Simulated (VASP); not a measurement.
# ZnO (P6_3mc) in VASP: single point with PBE

Aim: the single point of ZnO with PBE.

Everything below comes from runs of VASP 6.6.1. Logs are shortened: lines on timing, memory, paths and dates and some standing lists are left out, and cuts for length are marked.

## (1) The cell of the first run

The structure is hexagonal, space group P6_3mc (No. 186). Conventional cell: a = 3.249 Å, b = 3.249 Å, c = 5.206 Å, α = 90.00°, β = 90.00°, γ = 120.00°. Within 2.6 Å of Zn (site symmetry 3m) lie 4 O at 1.97 to 1.98 Å. Within 2.6 Å of O (site symmetry 3m) lie 4 Zn at 1.97 to 1.98 Å.

## (2) Single point, PBE

The input, INCAR:

```
SYSTEM = ZnO
PREC     = Accurate       ! precision mode
ENCUT    = 600            ! plane-wave cutoff, eV
EDIFF    = 1E-6           ! SCF threshold, eV
ISMEAR   = -1             ! smearing method
SIGMA    = 0.05           ! smearing width, eV
LREAL    = .FALSE.        ! projectors in reciprocal space
LASPH    = .TRUE.         ! aspherical terms in the spheres
NELM     = 120            ! most SCF steps
ALGO     = Normal         ! electronic algorithm
ISIF     = 2              ! what is computed and relaxed
LWAVE    = .FALSE.        ! write WAVECAR
LCHARG   = .FALSE.        ! write CHGCAR
GGA      = PE             ! functional
NBANDS   = 86             ! bands
GGA_COMPAT= .FALSE.
```

The input, KPOINTS:

```
regular mesh
0
G
  3 3 2
  0 0 0
```

The input, POSCAR:

```
ZnO
1.0
    6.4986142210     -0.0000057735      0.0000000000
   -3.2493021105      5.6279678915      0.0000000000
    0.0000000000      0.0000000000      5.2057100000
Zn O
8 8
Direct
    0.1666666667      0.3333333333      0.5000000000
    0.3333333333      0.1666666667      0.0000000000
    0.1666666667      0.8333333333      0.5000000000
    0.3333333333      0.6666666667      0.0000000000
    0.6666666667      0.3333333333      0.5000000000
    0.8333333333      0.1666666667      0.0000000000
    0.6666666667      0.8333333333      0.5000000000
    0.8333333333      0.6666666667      0.0000000000
    0.3333333333      0.1666666667      0.3790100000
    0.1666666667      0.3333333333      0.8790100000
    0.3333333333      0.6666666667      0.3790100000
    0.1666666667      0.8333333333      0.8790100000
    0.8333333333      0.1666666667      0.3790100000
    0.6666666667      0.3333333333      0.8790100000
    0.8333333333      0.6666666667      0.3790100000
    0.6666666667      0.8333333333      0.8790100000
```

Potentials or basis: VASP PAW PBE potentials, release 64 (Zn, O).

The run is started by

```console
cat potpaw_PBE.64/Zn/POTCAR potpaw_PBE.64/O/POTCAR > POTCAR
mpirun -np 1 vasp_std > vasp.out
```

OUTCAR:

```text
SYSTEM = ZnO
   PREC = Accurate
   ENCUT = 600
   EDIFF = 1E-6
   ISMEAR = -1
   LREAL = .FALSE.
   LASPH = .TRUE.
   NELM = 120
   ISIF = 2
   GGA = PE

 ion  position               nearest neighbor table
   1  0.167  0.333  0.500-  10 1.97   9 1.98  11 1.98  13 1.98
   2  0.333  0.167  0.000-   9 1.97  10 1.98  12 1.98  14 1.98
   3  0.167  0.833  0.500-  12 1.97  11 1.98   9 1.98  15 1.98
   4  0.333  0.667  0.000-  11 1.97  12 1.98  10 1.98  16 1.98
   5  0.667  0.333  0.500-  14 1.97  13 1.98  15 1.98   9 1.98
   6  0.833  0.167  0.000-  13 1.97  14 1.98  16 1.98  10 1.98
[... 8 lines left out ...]
  15  0.833  0.667  0.379-   8 1.97   7 1.98   5 1.98   3 1.98
  16  0.667  0.833  0.879-   7 1.97   8 1.98   6 1.98   4 1.98

  LATTYP: Found a hexagonal cell.
 ALAT       =     6.4986142210
 C/A-ratio  =     0.8010492426

  Lattice vectors:

 A1 = (   6.4986142210,  -0.0000057735,   0.0000000000)
 A2 = (  -3.2493021105,   5.6279678915,   0.0000000000)
 A3 = (   0.0000000000,   0.0000000000,   5.2057100000)

Analysis of symmetry for initial positions (statically):
=====================================================================
 Subroutine PRICEL returns following result:

  LATTYP: Found a hexagonal cell.
 ALAT       =     3.2493071105
 C/A-ratio  =     1.6020984853

  Lattice vectors:

 A1 = (   3.2493071105,  -0.0000028868,   0.0000000000)
 A2 = (  -1.6246510552,   2.8139839457,   0.0000000000)
 A3 = (   0.0000000000,   0.0000000000,   5.2057100000)

   4 primitive cells build up your supercell.

 Routine SETGRP: Setting up the symmetry group for a
 hexagonal supercell.

 Subroutine GETGRP returns: Found 12 space group operations
 (whereof  6 operations were pure point group operations)
 out of a pool of 24 trial point group operations.

The static configuration has the point symmetry C_3v.
 The point group associated with its full space group is C_6v.

Analysis of symmetry for dynamics (positions and initial velocities):
=====================================================================
 Subroutine PRICEL returns following result:

  LATTYP: Found a hexagonal cell.
 ALAT       =     3.2493071105
 C/A-ratio  =     1.6020984853

  Lattice vectors:

 A1 = (   3.2493071105,  -0.0000028868,   0.0000000000)
 A2 = (  -1.6246510552,   2.8139839457,   0.0000000000)
 A3 = (   0.0000000000,   0.0000000000,   5.2057100000)

   4 primitive cells build up your supercell.

 Routine SETGRP: Setting up the symmetry group for a
 hexagonal supercell.

 Subroutine GETGRP returns: Found 12 space group operations
 (whereof  6 operations were pure point group operations)
 out of a pool of 24 trial point group operations.

The dynamic configuration has the point symmetry C_3v.
 The point group associated with its full space group is C_6v.

 Subroutine INISYM returns: Found 12 space group operations
 (whereof  6 operations are pure point group operations),
 and found     4 'primitive' translations

----------------------------------------------------------------------------------------

                                     Primitive cell

  volume of cell :      47.5984

  direct lattice vectors                    reciprocal lattice vectors
     3.249307111 -0.000002887  0.000000000     0.307758079  0.177683845  0.000000000
    -1.624651055  2.813983946  0.000000000     0.000000316  0.355368237  0.000000000
     0.000000000  0.000000000  5.205710000     0.000000000  0.000000000  0.192096755

  length of vectors
     3.249307111  3.249307110  5.205710000     0.355368237  0.355368237  0.192096755

  position of ions in fractional coordinates (direct lattice)
     0.333333333  0.666666667  0.500000000
     0.666666667  0.333333333  0.000000000
     0.666666667  0.333333333  0.379010000
     0.333333333  0.666666667  0.879010000

  ion indices of the primitive-cell ions
   primitive index   ion index
                 1           1
                 2           2
                 3           9
                 4          10

----------------------------------------------------------------------------------------

 KPOINTS: regular mesh

Automatic generation of k-mesh.
 Grid dimensions read from file:
 generate k-points for:    3    3    2

 Generating k-lattice:

  Cartesian coordinates                     Fractional coordinates (reciprocal lattice)
     0.051293013  0.029613974  0.000000000     0.333333333  0.000000000  0.000000000
     0.000000053  0.059228039  0.000000000     0.000000000  0.333333333  0.000000000
     0.000000000  0.000000000  0.096048378     0.000000000  0.000000000  0.500000000

  Length of vectors
     0.059228039  0.059228039  0.096048378

  Shift w.r.t. Gamma in fractional coordinates (k-lattice)
     0.000000000  0.000000000  0.000000000

 Subroutine IBZKPT returns following result:
 ===========================================

 Found      6 irreducible k-points:

 Following reciprocal coordinates:
            Coordinates               Weight
  0.000000  0.000000  0.000000      1.000000
  0.333333 -0.000000  0.000000      6.000000
  0.333333  0.333333  0.000000      2.000000
  0.000000  0.000000  0.500000      1.000000
  0.333333 -0.000000  0.500000      6.000000
  0.333333  0.333333  0.500000      2.000000
   k-points           NKPTS =      6   k-points in BZ     NKDIM =      6   number of bands    NBANDS=     86
   number of dos      NEDOS =    301   number of ions     NIONS =     16
   total plane-waves  NPLWV = 122472
   dimension x,y,z NGX =    54 NGY =   54 NGZ =   42
   dimension x,y,z NGXF=   108 NGYF=  108 NGZF=   84
   ions per type =               8   8
   NGX,Y,Z   is equivalent  to a cutoff of  13.81, 13.81, 13.41 a.u.
   NGXF,Y,Z  is equivalent  to a cutoff of  27.63, 27.63, 26.83 a.u.
 SYSTEM =  ZnO
   PREC   = accura    normal or accurate (medium, high low for compatibility)
   ISTART =      0    job   : 0-new  1-cont  2-samecut
   ICHARG =      2    charge: 1-file 2-atom 10-const
   ISPIN  =      1    spin polarized calculation?
   LNONCOLLINEAR =      F non collinear calculations
   LSORBIT =      F    spin-orbit coupling
   LASPH  =      T    aspherical Exc in radial PAW
   ENCUT  =  600.0 eV  44.10 Ry    6.64 a.u.  12.98 12.98 10.40*2*pi/ulx,y,z
   NELM   =    120;   NELMIN=  2; NELMDL= -5     # of ELM steps
   EDIFF  = 0.1E-05   stopping-criterion for ELM
   LREAL  =      F    real-space projection
   EDIFFG = 0.1E-04   stopping-criterion for IOM
   NSW    =      0    number of steps for IOM
   IBRION =     -1    ionic relax: 0-MD 1-quasi-New 2-CG
   NFREE  =      0    steps in history (QN), initial steepest desc. (CG)
   ISIF   =      2    stress and relaxation
   ISYM   =      2    0-nonsym 1-usesym 2-fastsym
   POTIM  = 0.5000    time-step for ionic-motion
   TEBEG  =    0.0;   TEEND  =   0.0 temperature during run
   PSTRESS=    0.0 pullay stress
   NELECT =     144.0000    total number of electrons
   NUPDOWN=      -1.0000    fix difference up-down
   EMIN   =  10.00;   EMAX   =-10.00  energy-range for DOS
   EFERMI =   0.00;   METHOD = LEGACY
   ISMEAR =    -1;   SIGMA  =   0.05  broadening in eV -4-tet -1-fermi 0-gaus
   EFERMI_NEDOS =   21; number of points for ismear=-14 and -15
   IALGO  =     38    algorithm
   IMIX   =      4    mixing-type and parameters
     AMIX     =   0.40;   BMIX     =  1.00
     AMIX_MAG =   1.60;   BMIX_MAG =  1.00
  volume/ion in A,a.u.               =      11.90        80.30
  Fermi-wavevector in a.u.,A,eV,Ry     =   1.491575  2.818667 30.270168  2.224795
  Thomas-Fermi vector in A             =   2.604212
   LORBIT       =      0    0 simple, 1 ext, 2 COOP (PROOUT), +10 PAW based schemes
   GGA     = PE    functional components
   LHFCALC =     F    Hartree Fock is set to
   AEXX    =    0.0000 exact exchange contribution
   IVDW    =     0    specifies the selected vdW correction
   LEPSILON=     F    determine dielectric tensor
   LRPA    =     F    only Hartree local field effects (RPA)
 non-spin polarized calculation
  energy-cutoff  :      600.00
  volume of cell :      190.39
 maximum number of plane-waves:      6375
 NGX is ok and might be reduce to    54

 number of electron     144.0000060 magnetization

 Free energy of the ion-electron system (eV)
  ---------------------------------------------------
  ext. energy  EPLUGINS =         0.00000000
  ---------------------------------------------------
  free energy    TOTEN  =       -71.28374919 eV

  energy without entropy =      -71.28369061  energy(sigma->0) =      -71.28371990

 E-fermi :   1.6190     XC(G=0): -10.9101

 val. band max:        1.2018277439   @ k =   0.0000   0.0000   0.0000
 cond. band min:       1.9917324669   @ k =   0.0000   0.0000   0.0000
 fundamental gap:      0.7899047230
 Fermi energy:         1.6189767081

 k-point     1 :       0.0000    0.0000    0.0000
  band No.  band energies     occupation
      1     -16.8850      2.00000
      2     -16.2022      2.00000
      3     -16.2022      2.00000
      4     -16.2022      2.00000
      5     -16.1535      2.00000
      6     -15.9776      2.00000
[... 76 lines left out ...]
     83       8.8248      0.00000
     84       9.4679      0.00000

 k-point     2 :       0.3333   -0.0000    0.0000
  band No.  band energies     occupation
      1     -16.7393      2.00000
      2     -16.4111      2.00000
      3     -16.2102      2.00000
      4     -16.2102      2.00000
      5     -16.0925      2.00000
      6     -15.9917      2.00000
[... 76 lines left out ...]
     83       9.1878      0.00000
     84       9.4444      0.00000

 k-point     3 :       0.3333    0.3333    0.0000
  band No.  band energies     occupation
      1     -16.5008      2.00000
      2     -16.5008      2.00000
      3     -16.5008      2.00000
      4     -16.0372      2.00000
      5     -16.0372      2.00000
      6     -16.0121      2.00000
[... 76 lines left out ...]
     83       9.5250      0.00000
     84       9.5250      0.00000

 k-point     4 :       0.0000    0.0000    0.5000
  band No.  band energies     occupation
      1     -16.5292      2.00000
      2     -16.5292      2.00000
      3     -16.0805      2.00000
      4     -16.0805      2.00000
      5     -16.0805      2.00000
      6     -16.0805      2.00000
[... 76 lines left out ...]
     83       9.6249      0.00000
     84       9.6249      0.00000

 k-point     5 :       0.3333   -0.0000    0.5000
  band No.  band energies     occupation
      1     -16.4211      2.00000
      2     -16.4211      2.00000
      3     -16.1969      2.00000
      4     -16.1969      2.00000
      5     -16.0826      2.00000
      6     -16.0826      2.00000
[... 76 lines left out ...]
     83       9.8202      0.00000
     84       9.8202      0.00000

 k-point     6 :       0.3333    0.3333    0.5000
  band No.  band energies     occupation
      1     -16.2545      2.00000
      2     -16.2545      2.00000
      3     -16.2545      2.00000
      4     -16.2545      2.00000
      5     -16.2545      2.00000
      6     -16.2545      2.00000
[... 76 lines left out ...]
     83      10.0207      0.00000
     84      10.0207      0.00000
 [bands above 84 left out]

------------------------ aborting loop because EDIFF is reached ----------------------------------------

  FORCE on cell =-STRESS in cart. coord.  units (eV):
  Direction    XX          YY          ZZ          XY          YZ          ZX
  --------------------------------------------------------------------------------------
  -------------------------------------------------------------------------------------
  Total        6.1820340      6.1820340      8.1119372      0.0000000     -0.0000000      0.0000000
  in kB       52.0223364     52.0223364     68.2626347      0.0000000     -0.0000000      0.0000000
  external PRESSURE =      57.4357691 kB  Pullay stress =       0.0000000 kB

 VOLUME and BASIS-vectors are now :
 -----------------------------------------------------------------------------
  energy-cutoff  :      600.00
  volume of cell :      190.39
      direct lattice vectors                 reciprocal lattice vectors
     6.498614221 -0.000005773  0.000000000     0.153879039  0.088841922  0.000000000
    -3.249302110  5.627967891  0.000000000     0.000000158  0.177684118  0.000000000
     0.000000000  0.000000000  5.205710000     0.000000000  0.000000000  0.192096755

 POSITION                                       TOTAL-FORCE (eV/Angst)
 -----------------------------------------------------------------------------------
      0.00000      1.87599      2.60285         0.000000      0.000000     -0.075491
      1.62465      0.93799      0.00000         0.000000     -0.000000     -0.075491
     -1.62465      4.68997      2.60285         0.000000      0.000000     -0.075491
      0.00000      3.75198      0.00000        -0.000000     -0.000000     -0.075491
      3.24931      1.87599      2.60285         0.000000      0.000000     -0.075491
      4.87396      0.93799      0.00000         0.000000     -0.000000     -0.075491
[... 8 lines left out ...]
      3.24931      3.75197      1.97302        -0.000000      0.000000      0.075491
      1.62466      4.68997      4.57587         0.000000     -0.000000      0.075491
 -----------------------------------------------------------------------------------
    total drift:                               -0.000002      0.000000     -0.004095

  FREE ENERGIE OF THE ION-ELECTRON SYSTEM (eV)
  ---------------------------------------------------
  free  energy   TOTEN  =       -71.2837491851 eV

  energy  without entropy=      -71.2836906146  energy(sigma->0) =      -71.28371990
```

It took 3 min on 1 thread of AMD EPYC 7R13 (Zen 3), shared host; peak memory 0.34 GiB.

What came out:

```yaml
Free_energy: -71.2837 eV
Pressure: 5.7 GPa
Largest_force: 0.075 eV/Å
Band_gap_on_the_k_mesh: 0.79 eV
```

Forces in eV/Å, atoms in the order of the input:
```
Zn   0.000  0.000 -0.075
Zn   0.000  0.000 -0.075
Zn   0.000  0.000 -0.075
Zn   0.000  0.000 -0.075
Zn   0.000  0.000 -0.075
Zn   0.000  0.000 -0.075
Zn   0.000  0.000 -0.075
Zn   0.000  0.000 -0.075
O    0.000  0.000  0.075
O    0.000  0.000  0.075
O    0.000  0.000  0.075
O    0.000  0.000  0.075
O    0.000  0.000  0.075
O    0.000  0.000  0.075
O    0.000  0.000  0.075
O    0.000  0.000  0.075
```

Caveat: the k points lie up to 0.60 Å⁻¹ apart; semilocal functionals underestimate gaps, and a narrow one can read as zero.
